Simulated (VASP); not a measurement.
# Na4PrF (Immm) in VASP: single point with PBE

Aim: the single point of Na4PrF with PBE.

Program: VASP 6.6.1. These are calculated values, not measurements. Logs are shortened: lines on timing, memory, paths and dates and some standing lists are left out, and cuts for length are marked.

### Step 1. The cell of the first run

It takes space group Immm (No. 71, orthorhombic). Conventional cell: a = 3.406 Å, b = 9.932 Å, c = 10.683 Å, α = 90.00°, β = 90.00°, γ = 90.00°. Within 2.9 Å of Na (site symmetry m) lie 1 F at 2.21 Å. Pr (site symmetry mmm) has 2 Pr at 3.41 Å and 12 Na at 4.08 to 4.12 Å within 4.5 Å. F (site symmetry mmm) has 4 Na at 2.21 Å within 2.9 Å.

The cell was generated, and may not be a known phase.

### Step 2. Single point, PBE

Contents of INCAR:

```
SYSTEM = Na4PrF
  PREC = Accurate
  ENCUT = 600
  EDIFF = 1E-6
  ISMEAR = 0
  SIGMA = 0.1
  LREAL = .FALSE.
  LASPH = .TRUE.
  NELM = 200
  ALGO = Normal
  ISIF = 2
  LWAVE = .FALSE.
  LCHARG = .FALSE.
  GGA = PE
  NBANDS = 33
  GGA_COMPAT = .FALSE.
  LMAXMIX = 6
```

Contents of KPOINTS:

```
Automatic mesh
0
G
  6 6 6
  0 0 0
```

Contents of POSCAR:

```
Na4PrF
1.0
   -1.7031448675      5.3415367955      4.9662080154
    1.7031448675     -5.3415367955      4.9662080154
    1.7031448675      5.3415367955     -4.9662080154
Na Pr F
4 1 1
Direct
    0.5159297565      0.1598415349      0.3560882216
    0.1962466867      0.8401584651      0.3560882216
    0.4840702435      0.8401584651      0.6439117784
    0.8037533133      0.1598415349      0.6439117784
    0.0000000000      0.0000000000      0.0000000000
    0.5000000000      0.0000000000      0.5000000000
```

Potentials or basis: VASP PAW PBE potentials, release 64 (Na_pv, Pr, F).

Started as:

```bash
$ cat potpaw_PBE.64/Na_pv/POTCAR potpaw_PBE.64/Pr/POTCAR potpaw_PBE.64/F/POTCAR > POTCAR
$ mpirun -np 1 vasp_std > vasp.out
```

OUTCAR:

```text
SYSTEM = Na4PrF
   PREC = Accurate
   ENCUT = 600
   EDIFF = 1E-6
   ISMEAR = 0
   LREAL = .FALSE.
   LASPH = .TRUE.
   NELM = 200
   ISIF = 2
   GGA = PE

 ion  position               nearest neighbor table
   1  0.516  0.160  0.356-   6 2.21
   2  0.196  0.840  0.356-   6 2.21
   3  0.484  0.840  0.644-   6 2.21
   4  0.804  0.160  0.644-   6 2.21
   5  0.000  0.000  0.000-
   6  0.500  0.000  0.500-   3 2.21   4 2.21   2 2.21   1 2.21

  LATTYP: Found a body centered orthorhombic cell.
 ALAT       =     3.4062897350
 B/A-ratio  =     2.9159046363
 C/A-ratio  =     3.1362785970

  Lattice vectors:

 A1 = (   1.7031448675,  -5.3415367955,  -4.9662080154)
 A2 = (  -1.7031448675,  -5.3415367955,   4.9662080154)
 A3 = (  -1.7031448675,   5.3415367955,  -4.9662080154)

Analysis of symmetry for initial positions (statically):
=====================================================================
 Subroutine PRICEL returns:
 Original cell was already a primitive cell.

 Routine SETGRP: Setting up the symmetry group for a
 body centered orthorhombic supercell.

 Subroutine GETGRP returns: Found  8 space group operations
 (whereof  8 operations were pure point group operations)
 out of a pool of  8 trial point group operations.

The static configuration has the point symmetry D_2h.

Analysis of symmetry for dynamics (positions and initial velocities):
=====================================================================
 Subroutine PRICEL returns:
 Original cell was already a primitive cell.

 Routine SETGRP: Setting up the symmetry group for a
 body centered orthorhombic supercell.

 Subroutine GETGRP returns: Found  8 space group operations
 (whereof  8 operations were pure point group operations)
 out of a pool of  8 trial point group operations.

The dynamic configuration has the point symmetry D_2h.

 Subroutine INISYM returns: Found  8 space group operations
 (whereof  8 operations are pure point group operations),
 and found     1 'primitive' translations

----------------------------------------------------------------------------------------

                                     Primitive cell

  volume of cell :     180.7185

  direct lattice vectors                    reciprocal lattice vectors
    -1.703144868  5.341536795  4.966208015     0.000000000  0.093606020  0.100680438
     1.703144868 -5.341536795  4.966208015     0.293574557  0.000000000  0.100680438
     1.703144868  5.341536795 -4.966208015     0.293574557  0.093606020  0.000000000

  length of vectors
     7.489722280  7.489722280  7.489722280     0.137472316  0.310358778  0.308136508

  position of ions in fractional coordinates (direct lattice)
     0.515929757  0.159841535  0.356088222
     0.196246687  0.840158465  0.356088222
     0.484070243  0.840158465  0.643911778
     0.803753313  0.159841535  0.643911778
     0.000000000  0.000000000  0.000000000
     0.500000000  0.000000000  0.500000000

  ion indices of the primitive-cell ions
   primitive index   ion index
                 1           1
                 2           2
                 3           3
                 4           4
                 5           5
                 6           6

----------------------------------------------------------------------------------------

 KPOINTS: Automatic mesh

Automatic generation of k-mesh.
 Grid dimensions read from file:
 generate k-points for:    6    6    6

 Generating k-lattice:

  Cartesian coordinates                     Fractional coordinates (reciprocal lattice)
     0.000000000  0.015601003  0.016780073     0.166666667  0.000000000 -0.000000000
     0.048929093  0.000000000  0.016780073     0.000000000  0.166666667  0.000000000
     0.048929093  0.015601003  0.000000000    -0.000000000  0.000000000  0.166666667

  Length of vectors
     0.022912053  0.051726463  0.051356085

  Shift w.r.t. Gamma in fractional coordinates (k-lattice)
     0.000000000  0.000000000  0.000000000

 Subroutine IBZKPT returns following result:
 ===========================================

 Found     46 irreducible k-points:

 Following reciprocal coordinates:
            Coordinates               Weight
  0.000000  0.000000  0.000000      1.000000
  0.166667  0.000000  0.000000      4.000000
  0.333333  0.000000  0.000000      4.000000
  0.500000  0.000000 -0.000000      2.000000
  0.000000  0.166667  0.000000      4.000000
  0.166667  0.166667 -0.000000      8.000000
[... 16 lines left out ...]
 -0.166667  0.166667  0.166667      2.000000
  0.166667  0.333333  0.166667      4.000000
 [... further k-points ...]
   k-points           NKPTS =     46   k-points in BZ     NKDIM =     46   number of bands    NBANDS=     33
   number of dos      NEDOS =    301   number of ions     NIONS =      6
   total plane-waves  NPLWV = 216000
   dimension x,y,z NGX =    60 NGY =   60 NGZ =   60
   dimension x,y,z NGXF=   120 NGYF=  120 NGZF=  120
   ions per type =               4   1   1
   NGX,Y,Z   is equivalent  to a cutoff of  13.32, 13.32, 13.32 a.u.
   NGXF,Y,Z  is equivalent  to a cutoff of  26.64, 26.64, 26.64 a.u.
 SYSTEM =  Na4PrF
   PREC   = accura    normal or accurate (medium, high low for compatibility)
   ISTART =      0    job   : 0-new  1-cont  2-samecut
   ICHARG =      2    charge: 1-file 2-atom 10-const
   ISPIN  =      1    spin polarized calculation?
   LNONCOLLINEAR =      F non collinear calculations
   LSORBIT =      F    spin-orbit coupling
   LASPH  =      T    aspherical Exc in radial PAW
   ENCUT  =  600.0 eV  44.10 Ry    6.64 a.u.  14.96 14.96 14.96*2*pi/ulx,y,z
   NELM   =    200;   NELMIN=  2; NELMDL= -5     # of ELM steps
   EDIFF  = 0.1E-05   stopping-criterion for ELM
   LREAL  =      F    real-space projection
   EDIFFG = 0.1E-04   stopping-criterion for IOM
   NSW    =      0    number of steps for IOM
   IBRION =     -1    ionic relax: 0-MD 1-quasi-New 2-CG
   NFREE  =      0    steps in history (QN), initial steepest desc. (CG)
   ISIF   =      2    stress and relaxation
   ISYM   =      2    0-nonsym 1-usesym 2-fastsym
   POTIM  = 0.5000    time-step for ionic-motion
   TEBEG  =    0.0;   TEEND  =   0.0 temperature during run
   PSTRESS=    0.0 pullay stress
   NELECT =      48.0000    total number of electrons
   NUPDOWN=      -1.0000    fix difference up-down
   EMIN   =  10.00;   EMAX   =-10.00  energy-range for DOS
   EFERMI =   0.00;   METHOD = LEGACY
   ISMEAR =     0;   SIGMA  =   0.10  broadening in eV -4-tet -1-fermi 0-gaus
   EFERMI_NEDOS =   21; number of points for ismear=-14 and -15
   IALGO  =     38    algorithm
   IMIX   =      4    mixing-type and parameters
     AMIX     =   0.40;   BMIX     =  1.00
     AMIX_MAG =   1.60;   BMIX_MAG =  1.00
  volume/ion in A,a.u.               =      30.12       203.26
  Fermi-wavevector in a.u.,A,eV,Ry     =   1.052336  1.988626 15.067236  1.107411
  Thomas-Fermi vector in A             =   2.187414
   LORBIT       =      0    0 simple, 1 ext, 2 COOP (PROOUT), +10 PAW based schemes
   GGA     = PE    functional components
   LHFCALC =     F    Hartree Fock is set to
   AEXX    =    0.0000 exact exchange contribution
   IVDW    =     0    specifies the selected vdW correction
   LEPSILON=     F    determine dielectric tensor
   LRPA    =     F    only Hartree local field effects (RPA)
 non-spin polarized calculation
 Gauss-broadening in eV      SIGMA  =   0.10
  energy-cutoff  :      600.00
  volume of cell :      180.72
 maximum number of plane-waves:      6060
   NGX = 29   NGY = 29   NGZ = 29

 number of electron      47.9999991 magnetization

 Free energy of the ion-electron system (eV)
  ---------------------------------------------------
  ext. energy  EPLUGINS =         0.00000000
  ---------------------------------------------------
  free energy    TOTEN  =       -15.19875202 eV

  energy without entropy =      -15.02290055  energy(sigma->0) =      -15.11082629

 E-fermi :   1.5869     XC(G=0):  -7.4402

 val. band max:        1.5860483654   @ k =   0.5000   0.5000   0.5000
 cond. band min:       1.5900625359   @ k =  -0.1667   0.1667   0.1667
 fundamental gap:      0.0040141705
 Fermi energy:         1.5869387919

 k-point     1 :       0.0000    0.0000    0.0000
  band No.  band energies     occupation
      1     -34.6412      2.00000
      2     -23.2541      2.00000
      3     -23.0167      2.00000
      4     -23.0083      2.00000
      5     -22.9944      2.00000
      6     -22.9848      2.00000
[... 25 lines left out ...]
     32       1.9376      0.00000
     33       2.0722      0.00000

 k-point     2 :       0.1667    0.0000    0.0000
  band No.  band energies     occupation
      1     -34.6412      2.00000
      2     -23.2507      2.00000
      3     -23.0177      2.00000
      4     -23.0088      2.00000
      5     -22.9936      2.00000
      6     -22.9852      2.00000
[... 25 lines left out ...]
     32       2.0539      0.00000
     33       2.0721      0.00000

 k-point     3 :       0.3333    0.0000    0.0000
  band No.  band energies     occupation
      1     -34.6412      2.00000
      2     -23.2435      2.00000
      3     -23.0192      2.00000
      4     -23.0110      2.00000
      5     -22.9918      2.00000
      6     -22.9861      2.00000
[... 25 lines left out ...]
     32       2.0721      0.00000
     33       2.1392      0.00000

 k-point     4 :       0.5000    0.0000   -0.0000
  band No.  band energies     occupation
      1     -34.6412      2.00000
      2     -23.2397      2.00000
      3     -23.0199      2.00000
      4     -23.0126      2.00000
      5     -22.9908      2.00000
      6     -22.9865      2.00000
[... 25 lines left out ...]
     32       2.0720      0.00000
     33       2.1619      0.00000

 k-point     5 :       0.0000    0.1667    0.0000
  band No.  band energies     occupation
      1     -34.6123      2.00000
      2     -23.2464      2.00000
      3     -23.0161      2.00000
      4     -23.0083      2.00000
      5     -22.9959      2.00000
      6     -22.9951      2.00000
[... 604 lines left out ...]
 k-point    22 :       0.3333    0.1667    0.1667
  band No.  band energies     occupation
      1     -34.5538      2.00000
      2     -23.2271      2.00000
      3     -23.0229      2.00000
      4     -23.0195      2.00000
      5     -23.0158      2.00000
      6     -23.0154      2.00000
[... 25 lines left out ...]
     32       2.8392      0.00000
     33       3.1750      0.00000

 k-point    23 :      -0.1667    0.1667    0.1667
  band No.  band energies     occupation
      1     -34.5538      2.00000
      2     -23.2344      2.00000
      3     -23.0212      2.00000
      4     -23.0190      2.00000
      5     -23.0173      2.00000
      6     -23.0135      2.00000
[... 25 lines left out ...]
     32       2.9539      0.00000
     33       3.8636      0.00000

 k-point    24 :       0.1667    0.3333    0.1667
  band No.  band energies     occupation
      1     -34.5241      2.00000
      2     -23.2230      2.00000
      3     -23.0355      2.00000
      4     -23.0286      2.00000
      5     -23.0281      2.00000
      6     -23.0197      2.00000
[... 25 lines left out ...]
     32       3.2725      0.00000
     33       3.3156      0.00000

 [... further k-points ...]

------------------------ aborting loop because EDIFF is reached ----------------------------------------

  FORCE on cell =-STRESS in cart. coord.  units (eV):
  Direction    XX          YY          ZZ          XY          YZ          ZX
  --------------------------------------------------------------------------------------
  -------------------------------------------------------------------------------------
  Total       -0.4922762      0.3868931      0.3070633      0.0000000      0.0000000     -0.0000000
  in kB       -4.3643213      3.4300375      2.7222984      0.0000000      0.0000000     -0.0000000
  external PRESSURE =       0.5960049 kB  Pullay stress =       0.0000000 kB

 VOLUME and BASIS-vectors are now :
 -----------------------------------------------------------------------------
  energy-cutoff  :      600.00
  volume of cell :      180.72
      direct lattice vectors                 reciprocal lattice vectors
    -1.703144868  5.341536795  4.966208015     0.000000000  0.093606020  0.100680438
     1.703144868 -5.341536795  4.966208015     0.293574557  0.000000000  0.100680438
     1.703144868  5.341536795 -4.966208015     0.293574557  0.093606020  0.000000000

 POSITION                                       TOTAL-FORCE (eV/Angst)
 -----------------------------------------------------------------------------------
      0.00000      3.80412      1.58761        -0.000000     -0.016623      0.003534
      1.70314     -1.53742      3.37860         0.000000     -0.016623     -0.003534
      1.70314      1.53742      3.37860         0.000000      0.016623     -0.003534
      0.00000      6.87896      1.58761         0.000000      0.016623      0.003534
      0.00000      0.00000      0.00000         0.000000      0.000000     -0.000000
      0.00000      5.34154      0.00000        -0.000000      0.000000     -0.000000
 -----------------------------------------------------------------------------------
    total drift:                                0.000000      0.000000     -0.000000

  FREE ENERGIE OF THE ION-ELECTRON SYSTEM (eV)
  ---------------------------------------------------
  free  energy   TOTEN  =       -15.1987520203 eV

  energy  without entropy=      -15.0229005528  energy(sigma->0) =      -15.11082629
```

It took 26 min on 1 thread of AMD EPYC 7R13, shared host; peak memory 0.69 GiB.

What came out:

```yaml
Free_energy: -15.1988 eV
Pressure: 0.1 GPa
Largest_force: 0.017 eV/Å
Band_gap_on_the_k_mesh: zero (bands 24 and 25 overlap by 0.11 eV)
```

Forces in eV/Å, atoms in the order of the input:
```
Na   0.000 -0.017  0.004
Na   0.000 -0.017 -0.004
Na   0.000  0.017 -0.004
Na   0.000  0.017  0.004
Pr   0.000  0.000  0.000
F    0.000  0.000  0.000
```

Levels at points of the mesh, in eV from the Fermi level:
| k point | band 22 | band 23 | band 24 | band 25 | band 26 | band 27 |
| --- | --- | --- | --- | --- | --- | --- |
| (0.00, 0.00, 0.00) | -1.07 | -0.44 | -0.05 | -0.03 | 0.05 | 0.05 |
| (0.50, 0.00, 0.00) | -1.83 | -0.54 | -0.02 | 0.00 | 0.02 | 0.04 |
| (0.00, 0.50, 0.00) | -0.28 | 0.04 | 0.08 | 0.09 | 0.10 | 0.14 |
| (0.50, 0.50, 0.00) | -0.33 | 0.04 | 0.08 | 0.09 | 0.10 | 0.14 |
| (0.50, 0.50, 0.50) | -1.49 | -1.34 | -0.81 | -0.01 | 0.00 | 0.05 |

Caveat: spin-orbit coupling is left out, which moves the levels of the heavy elements; the run has no spin polarisation; semilocal functionals describe open f shells poorly, which spoils levels, moments and volumes. Spin polarisation is off, so any magnetic state and its effect on volume and gap are missing.
